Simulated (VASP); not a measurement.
Runs of VASP 6.6.1 on MgSe. The structure is that of space group F-43m (No. 216), or close to it. The cells are those of the table. 

```tsv
cell	smearing	gap on the mesh (eV)	pressure (GPa)
a = 4.154, b = 4.154, c = 4.193 Å, angles 59.7, 59.7, 59.8°, 2 atoms	gaussian 0.02 eV	2.51	-0.4
a = 4.152, b = 4.152, c = 4.193 Å, angles 59.7, 59.7, 59.8°, 2 atoms	gaussian 0.02 eV	2.51	-0.3
a = 4.149, b = 4.149, c = 4.193 Å, angles 59.6, 59.6, 60.0°, 2 atoms	gaussian 0.02 eV	(a)	-0.3
a = 4.148, b = 4.148, c = 4.193 Å, angles 59.6, 59.6, 60.0°, 2 atoms	gaussian 0.02 eV	2.53	-0.3
a = 4.147, b = 4.147, c = 4.193 Å, angles 59.6, 59.6, 60.1°, 2 atoms	gaussian 0.01 eV	2.53	-0.3
a = 4.147, b = 4.147, c = 4.193 Å, angles 59.6, 59.6, 60.1°, 2 atoms	gaussian 0.02 eV	2.53	-0.3
```

Alike in all rows: task single point; level LDA; potentials or basis VASP PAW LDA potentials, release 64 (Mg, Se); no spin polarisation; k mesh 6 × 6 × 6; cutoff (eV) 600.

Q: Fill in the values left out.

A: (a) 2.52.

A k mesh can miss the band edges, and the runs leave out spin-orbit coupling on Se.

Time and hardware: 6 timed runs behind this (LDA single point; inputs of 2 atoms) needed 17 to 20 s of wall time each (median 19 s), on one MPI rank of AMD EPYC 9R45 (Zen 5). Launch command: `mpirun -np 1 vasp_std > vasp.out`. The hosts were shared, so the times are rough.
